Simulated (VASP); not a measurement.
Input of a VASP 6.6.1 run:

The input POSCAR:

```
Si18N24O
1.0
    7.6633883300      0.0000000000      0.0000000000
   -3.8316941700      6.6366889800      0.0000000000
    0.0000000000      0.0000000000      8.7784169900
Si N O
18 24 1
Direct
    0.2298696300      0.8337567600      0.2524843800
    0.4057083500      0.2332903800      0.0838867800
    0.8243514200      0.5981346200      0.0889845900
    0.1722063700      0.4063948100      0.2502921600
    0.5792543500      0.7615133900      0.2464827700
    0.7648147900      0.1725238800      0.0850129200
    0.2456951400      0.8264602500      0.5850192900
    0.4179846300      0.2491452500      0.4180069300
    0.8357926800      0.6420837400      0.4285790300
    0.1842332500      0.4214782700      0.5836501200
    0.6431300800      0.7907443500      0.5665478000
    0.7697812500      0.1869159600      0.4189711500
    0.2346359800      0.8271277400      0.9179140200
    0.4062124000      0.2333216400      0.7502388100
    0.8352124800      0.5949351500      0.7521652000
    0.1737586200      0.4067518400      0.9165617000
    0.5956249500      0.7682232400      0.9097165400
    0.7681945400      0.1780809300      0.7494562200
    0.3212184800      0.6680671700      0.2398603100
    0.6666368500      0.3354752200      0.0863112600
    0.9684839300      0.6863371800      0.2528183100
    0.3041831800      0.9737984000      0.0826654300
    0.6652048000      0.7005261200      0.0792263500
    0.3182784800      0.2900112000      0.2468593800
    0.0276323000      0.3295220800      0.0827573600
    0.6987662000      0.0292885300      0.2523836600
    0.3563811800      0.6781657400      0.5854460600
    0.6773658400      0.3514107500      0.4184873800
    0.9863295500      0.6399301800      0.5932516000
    0.3087983000      0.9783498600      0.4183646500
    0.5979795300      0.6338092700      0.3982147400
    0.3281251400      0.2995745200      0.5866395100
    0.0348326700      0.3355532900      0.4171560100
    0.6879349300      0.0413155800      0.5840777000
    0.3346709100      0.6671273100      0.9145032700
    0.6668326100      0.3360108100      0.7574318900
    0.9722594400      0.6698164600      0.9237339300
    0.3015452700      0.9724431000      0.7532496600
    0.6805476300      0.7035378000      0.7490831000
    0.3293988900      0.3008585300      0.9176934500
    0.0326235100      0.3293186400      0.7510763200
    0.6998918400      0.0307315000      0.9162476000
   -0.1089330400     -0.1217963800      0.5025159800
```

The input INCAR.step1:

```
PREC = Accurate
ENCUT = 580
ISMEAR = -1
SIGMA = 0.01
LREAL = Auto
LASPH = T
NELM = 120
NELECT = 200.0
NBANDS = 126
GGA = PE
ALGO = Normal
EDIFF = 1E-5
LWAVE = T
LCHARG = F
GGA_COMPAT = F
ISYM = -1
```

INCAR.step2

```
PREC = Accurate
ENCUT = 580
EDIFF = 1E-6
ISMEAR = -1
SIGMA = 0.01
LREAL = Auto
LASPH = T
NELM = 120
ALGO = Normal
ISIF = 2
LWAVE = F
LCHARG = F
METAGGA = R2SCAN
LMIXTAU = T
NELECT = 200.0
NBANDS = 126
ISTART = 1
GGA_COMPAT = F
ISYM = -1
```

File KPOINTS:

```
explicit points
1
Reciprocal
  0.25000000   0.25000000   0.25000000 1
```

Potentials or basis: VASP PAW PBE potentials, release 64 (Si, N, O).

The run is started by

```sh
$ cat potpaw_PBE.64/Si/POTCAR potpaw_PBE.64/N/POTCAR potpaw_PBE.64/O/POTCAR > POTCAR
$ cp INCAR.step1 INCAR
$ mpirun -np 1 vasp_std > vasp.out
$ cp INCAR.step2 INCAR
$ mpirun -np 1 vasp_std > vasp.out
```

Task: Estimate the largest force.

Result: 0.417 eV/Å.

Forces on the atoms (eV/Å):
```
Si  -0.028 -0.058 -0.016
Si  -0.012 -0.065  0.011
Si  -0.039  0.020  0.000
Si   0.007 -0.032  0.006
Si  -0.033 -0.081  0.038
Si   0.063  0.058 -0.016
Si  -0.017 -0.062  0.019
Si  -0.006 -0.087  0.030
Si   0.002  0.060 -0.055
Si   0.106 -0.082 -0.009
Si   0.027  0.074  0.017
Si   0.032  0.066  0.074
Si  -0.045 -0.030  0.007
Si  -0.008 -0.040 -0.013
Si  -0.013 -0.041  0.007
Si   0.052 -0.029 -0.020
Si  -0.006  0.045  0.007
Si   0.011  0.020 -0.046
N    0.029  0.010  0.041
N   -0.015 -0.015  0.000
N   -0.007  0.012 -0.011
N   -0.005 -0.029 -0.003
N   -0.034  0.014 -0.011
N    0.067  0.063 -0.015
N    0.022  0.019 -0.002
N   -0.019  0.037 -0.031
N   -0.192 -0.050 -0.013
N   -0.046 -0.172  0.000
N   -0.162  0.153  0.062
N    0.010 -0.103 -0.025
N    0.114  0.401 -0.012
N    0.090  0.025  0.002
N    0.024  0.046 -0.030
N    0.120  0.094 -0.016
N   -0.011  0.003  0.004
N    0.018 -0.012 -0.021
N   -0.017 -0.005 -0.015
N    0.022 -0.044  0.010
N    0.018  0.024  0.016
N    0.041 -0.011  0.017
N    0.006  0.054  0.032
N   -0.014  0.042  0.007
O   -0.151 -0.292 -0.027
```

Caveat: the cell carries a net charge on a neutralising background, which shifts energy and pressure; the PAW data sets were made with another functional, which shifts forces and pressure a little.

Run time: the r2SCAN single point behind this (43 atoms in its input) took 5.2 min of wall time on one MPI rank of AMD EPYC 9R45 (Zen 5). The host was shared with other jobs, which can slow a run.
